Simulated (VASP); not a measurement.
A run of VASP 6.6.1 is set up as follows.

Contents of INCAR:

```
  PREC = Accurate
  ENCUT = 520
  EDIFF = 1E-7
  ISMEAR = 0
  SIGMA = 0.1
  LREAL = F
  LASPH = T
  NELM = 100
  ALGO = Normal
  ISIF = 2
  LWAVE = F
  LCHARG = T
  LDIPOL = T
  IDIPOL = 3
  DIPOL = 0.5 0.5 0.294
  GGA = PE
  LELF = T
  LVHAR = T
  LVACPOTAV = T
  NBANDS = 20
```

The input KPOINTS:

```
regular mesh
0
Gamma
  12 12 1
```

POSCAR

```
SiI3
1.0
    6.6199045650     -0.0000002781      0.0000000000
   -3.3099520416      5.7330056630      0.0000000000
    0.0000000000      0.0000000000     23.8000000000
Si I
1 3
Direct
    0.0000000000      0.0000000000      0.2941176471
    0.5000000000      0.0000000000      0.2941176471
    0.0000000000      0.5000000000      0.2941176471
    0.5000000000      0.5000000000      0.2941176471
```

Potentials or basis: VASP PAW PBE potentials, release 64 (Si, I).

Command:

```sh
$ cat potpaw_PBE.64/Si/POTCAR potpaw_PBE.64/I/POTCAR > POTCAR
$ mpirun -np 1 vasp_std > vasp.out
```

Q: Predict the work function of the upper face.

A: 4.84 eV.

Q: What does it give for the work function of the lower face?

A: 4.84 eV.

Caveat: an odd number of electrons without spin polarisation forces a metal; a magnetic or distorted state may lie lower.

Run time: the PBE single point behind this (4 atoms in its input) took 6.8 min (wall time) on one MPI rank of Intel Xeon 6975P-C (Granite Rapids). The host was shared, so the time is rough.
